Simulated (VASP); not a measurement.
Runs of VASP 6.6.1 on InP. The structure is that of space group F-43m (No. 216), or close to it. The cells are those of the table. 

| task | cell | cutoff (eV) | smearing | ions in elastic constants | gap on the mesh (eV) | pressure (GPa) |
| --- | --- | --- | --- | --- | --- | --- |
| single point | a = 4.256 Å, angles 60.0°, 2 atoms | 520 | gaussian 0.02 eV | - | 0.28 | (b) |
| single point | a = 4.350 Å, angles 60.0°, 2 atoms | 520 | gaussian 0.02 eV | - | none | -4.5 |
| single point | a = 4.055 Å, angles 60.0°, 2 atoms | 520 | gaussian 0.01 eV | - | (a) | 8.9 |
| single point | a = 4.069 Å, angles 60.0°, 2 atoms | 520 | gaussian 0.01 eV | - | 1.01 | 7.9 |

Alike in all rows: level PBE; potentials or basis VASP PAW PBE potentials, release 64 (In_d, P); no spin polarisation; k mesh 10 × 10 × 10.

Problem. Fill in the values left out.

Solution. (a) 1.07; (b) -1.7.

Caveats: spin-orbit coupling is left out, which moves the levels of the heavy elements.

A k mesh can miss the band edges, and the runs leave out spin-orbit coupling on In.

A gap of «none» marks levels without a gap at the run's occupations.

Timing: 4 timed runs behind this (PBE single point; inputs of 2 atoms) took 16 to 69 s of wall time each, on one MPI rank of various AMD EPYC and Intel Xeon processors. Launch command: `mpirun -np 1 vasp_std > vasp.out`. The hosts were shared with other jobs.
